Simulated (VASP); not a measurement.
A run of VASP 6.6.1 is set up as follows.

Contents of POSCAR:

```
BAs
1.0
    0.0000000000      2.3885000000      2.3885000000
    2.3885000000      0.0000000000      2.3885000000
    2.3885000000      2.3885000000      0.0000000000
B As
1 1
Direct
    0.0000000000      0.0000000000      0.0000000000
    0.2500000000      0.2500000000      0.2500000000
```

The input INCAR.step1:

```
SYSTEM = BAs
  ALGO = Normal
  EDIFF = 1E-5
  ENCUT = 420
  GGA = PE
  GGA_COMPAT = .False.
  ISIF = 2
  ISMEAR = 0
  LASPH = .True.
  LCHARG = .False.
  LREAL = .False.
  LWAVE = .True.
  NBANDS = 11
  NELM = 120
  PREC = Accurate
  SIGMA = 0.01
```

INCAR.step2

```
SYSTEM = BAs
  AEXX = 0.2
  AGGAC = 0.81
  AGGAX = 0.72
  ALDAC = 0.19
  ALGO = Normal
  EDIFF = 1E-6
  ENCUT = 420
  GGA = B3
  GGA_COMPAT = .False.
  ISIF = 2
  ISMEAR = 0
  ISTART = 1
  LASPH = .True.
  LCHARG = .False.
  LHFCALC = .True.
  LREAL = .False.
  LWAVE = .False.
  NBANDS = 11
  NELM = 120
  PREC = Accurate
  PRECFOCK = Normal
  SIGMA = 0.01
```

KPOINTS

```
k-points
0
Gamma
  4 4 4
  0 0 0
```

Potentials or basis: VASP PAW PBE potentials, release 64 (B, As).

Launch:

```console
$ cat potpaw_PBE.64/B/POTCAR potpaw_PBE.64/As/POTCAR > POTCAR
$ cp INCAR.step1 INCAR
$ mpirun -np 1 vasp_std > vasp.out
$ cp INCAR.step2 INCAR
$ mpirun -np 1 vasp_std > vasp.out
```

Question: What does it give for the band gap on the k mesh?

Answer: 2.84 eV (least direct gap 4.69 eV).

Question: Predict the pressure.

Answer: 4.8 GPa.

Caveat: the k points lie up to 0.57 Å⁻¹ apart; the PAW data sets were made with another functional, which shifts forces and pressure a little. A k mesh can miss the band edges.

Timing: the B3LYP single point behind this (2 atoms in its input) took 71 s of wall time on one MPI rank of Intel Xeon 8481C. The host was shared with other jobs.
